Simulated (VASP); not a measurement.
Write the native input for VASP 6.6.1 that does the following.

```yaml
Task: single point
Functional: PBE
Potentials_or_basis: VASP PAW PBE potentials, release 64 (Ge_d, F)
Cutoff: 520 eV
k_mesh: 8 × 8 × 12
Occupations: gaussian, width 0.1 eV
Spin: no spin polarisation
Dipole_correction: no
Further_INCAR_settings: ALGO = Normal; EDIFF = 1e-06; NBANDS = 32
```

The structure of Ge2F3 lies in POSCAR:

```
Ge2F3
1.0
    2.6920802777     -4.1028205462      0.0000000000
    2.6920802777      4.1028205462      0.0000000000
    0.0000000000      0.0000000000      3.4943144591
Ge F
2 3
Direct
    0.0000000000      0.5000000000      0.0000000000
    0.5000000000      0.0000000000      0.0000000000
    0.6544716666      0.3455283334      0.5000000000
    0.3455283334      0.6544716666      0.5000000000
    0.0000000000      0.0000000000      0.5000000000
```

The cell was generated, and may not be a known phase.

The input as run:

INCAR

```
SYSTEM = Ge2F3
ALGO     = Normal         ! electronic algorithm
EDIFF    = 1E-6           ! SCF threshold, eV
ENCUT    = 520            ! plane-wave cutoff, eV
GGA      = PE             ! functional
ISIF     = 2              ! what is computed and relaxed
ISMEAR   = 0              ! smearing method
LASPH    = .True.         ! aspherical terms in the spheres
LCHARG   = .False.        ! write CHGCAR
LREAL    = .False.        ! projectors in reciprocal space
LWAVE    = .False.        ! write WAVECAR
NBANDS   = 32             ! bands
NELM     = 60             ! most SCF steps
PREC     = Accurate       ! precision mode
SIGMA    = 0.1            ! smearing width, eV
```

KPOINTS

```
k-points
0
Gamma
  8 8 12
  0 0 0
```

Potentials or basis: VASP PAW PBE potentials, release 64 (Ge_d, F).

The run is started by

```sh
$ cat potpaw_PBE.64/Ge_d/POTCAR potpaw_PBE.64/F/POTCAR > POTCAR
$ mpirun -np 1 vasp_std > vasp.out
```

Results of the run:

- Pressure: -0.1 GPa
- Largest force: 0.005 eV/Å
- Band gap on the k mesh: zero (an odd number of electrons rules out a gap without spin polarisation)

Caveat: an odd number of electrons without spin polarisation forces a metal; a magnetic or distorted state may lie lower.

Run time: 98 s on 1 thread of Intel(R) Xeon(R) 6975P-C (Granite Rapids), on a shared host, peak memory 0.38 GiB.
